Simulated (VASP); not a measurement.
Set up this calculation in VASP 6.6.1, as the native input.

| Item | Value |
| --- | --- |
| Task | single point |
| Functional | PBE |
| Potentials or basis | VASP PAW PBE potentials, release 64 (Co_sv, O_h) |
| Cutoff | 1340 eV |
| k mesh | 11 × 11 × 11 |
| Occupations | fermi-dirac, width 0.05 eV |
| Spin | collinear spin, ferromagnetic start |
| Starting moments | [2.0, 0.0] μB |
| Dipole correction | no |
| Further INCAR settings | ALGO = Normal; EDIFF = 1e-06; NBANDS = 22 |

The structure of CoO lies in POSCAR:

```
CoO
1.0
    0.0000000000      2.1456179764      2.1456179764
    2.1456179764      0.0000000000      2.1456179764
    2.1456179764      2.1456179764      0.0000000000
Co O
1 1
Direct
    0.0000000000      0.0000000000      0.0000000000
    0.5000000000      0.5000000000      0.5000000000
```

One way to write it, as run:

INCAR

```
PREC = Accurate ; ENCUT = 1340
EDIFF = 1E-6 ; ISMEAR = -1
SIGMA = 0.05 ; LREAL = F
LASPH = T ; NELM = 200
ALGO = Normal ; ISIF = 2
LWAVE = F ; LCHARG = F
ISPIN = 2 ; MAGMOM = 2 0
LORBIT = 11 ; LMAXMIX = 4
GGA = PE ; NBANDS = 22
GGA_COMPAT = F
```

KPOINTS

```
regular mesh
0
Gamma
  11 11 11
```

Potentials or basis: VASP PAW PBE potentials, release 64 (Co_sv, O_h).

Command:

```bash
$ cat potpaw_PBE.64/Co_sv/POTCAR potpaw_PBE.64/O_h/POTCAR > POTCAR
$ mpirun -np 1 vasp_std > vasp.out
```

Results of the run:

```
Pressure                                              : -5.8 GPa
Net moment                                            : 2.96 μB per cell
Site moments                                          : Co +2.55; O +0.23 μB
Valence electrons inside the program's atomic spheres : Co 14.86; O 3.34
```

Caveat: the cell stands under tension; a cell with one magnetic atom can't hold antiferromagnetic order, which such compounds often take.

Run time: 3.4 min on 1 thread of AMD EPYC 7R13 Processor (Zen 3), with other jobs on the host, peak memory 0.3 GiB.
